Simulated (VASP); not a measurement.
Input of a VASP 6.6.1 run:

Contents of INCAR:

```
PREC = Accurate ; ENCUT = 1330
EDIFF = 1E-7 ; ISMEAR = 0
SIGMA = 0.1 ; LREAL = False
LASPH = True ; NELM = 120
ALGO = Normal ; ISIF = 3
LWAVE = False ; LCHARG = False
GGA = PE ; IBRION = 2
NSW = 90 ; EDIFFG = -0.04
GGA_COMPAT = False ; NELMIN = 4
```

KPOINTS

```
Automatic mesh
0
Gamma
  6 6 6
```

Contents of POSCAR:

```
Si2N
1.0
    1.9963907400     -2.7230133800      0.0000000000
    1.9963907400      2.7230133800      0.0000000000
    0.0000000000      0.0000000000      3.3380878300
Si N
2 1
Direct
    0.1030810500      0.8969189500      0.5000000000
    0.8969189500      0.1030810500      0.5000000000
    0.5000000000      0.5000000000      0.0000000000
```

Potentials or basis: VASP PAW PBE potentials, release 64 (Si, N_h).

Launch:

```bash
$ cat potpaw_PBE.64/Si/POTCAR potpaw_PBE.64/N_h/POTCAR > POTCAR
$ mpirun -np 1 vasp_std > vasp.out
```

What does it give for the space group after relaxing (to 0.1 Å)?

Cmmm (No. 65).

What does it give for the relaxed volume?

11.29 Å³/atom.

Final structure:
```yaml
crystal:
  lattice:
    - [1.43646, -4.45075, 0.00000]
    - [1.43646, 4.45075, 0.00000]
    - [0.00000, 0.00000, 2.64881]
  atoms:
    - { symbol: Si, position: [0.13515, 0.86485, 0.50000] }
    - { symbol: Si, position: [0.86485, 0.13515, 0.50000] }
    - { symbol: N, position: [0.50000, 0.50000, 0.00000] }
```

Caveat: the highest band is partly filled, so the run has too few bands; a cell axis changed by over 15 % at a fixed basis, so the end point is rough.

The PBE cell relaxation behind this (3 atoms in its input) needed 16 min of wall time on one MPI rank of Intel Xeon Platinum 8259CL (Skylake/Cascade Lake). The host was shared with other jobs, which can slow a run.
